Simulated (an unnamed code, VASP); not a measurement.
**Two plane-wave programs on InPd**

```xyz
2
Lattice="3.2719 0.0000 0.0000 0.0000 3.2719 0.0000 0.0000 0.0000 3.2719" Properties=species:S:1:pos:R:3 pbc="T T T"
In    0.0000    0.0000    0.0000
Pd    1.6359    1.6359    1.6359
```

Alike in both runs: task single point; functional PBE; k mesh 14 × 14 × 14; occupations gaussian, width 0.1 eV; no spin polarisation.

```csv
,VASP,unnamed code
version,VASP 6.6.1,unnamed code
potentials or method,"VASP PAW PBE potentials, release 64 (In_d, Pd), cutoff 520 eV","scalar-relativistic, plane waves, PAW"
valence electrons in the cell,23,31
```

|  | VASP | unnamed code | unnamed code less VASP |
| --- | --- | --- | --- |
| gap on the k mesh at the Fermi level (eV) | none | none | - |
| pressure (GPa) | 3.7 | 3.6 | -0.06 |

A gap of «none» marks a metal or a gap that the smearing closes. With one functional, cell and mesh, what is left measures potentials, basis and numerics. VASP's potentials hold 23 valence electrons a cell and the unnamed code's 31, so a difference there can come from the potentials and not from the codes.

Cost of the runs:

- unnamed code: 2 s of wall time on 1 thread of an Intel Xeon 6975P-C (Granite Rapids), started by `dft run input.yaml --threads 1 --pin off --max-ram 2560MiB --backend cpu --events-out ev --progress --plain --runs-dir out`.

Each run was timed once on a host shared with other jobs, which can slow it. A time includes anything else that the run computed. The unnamed code was a development build. These times show the scale of the cost.
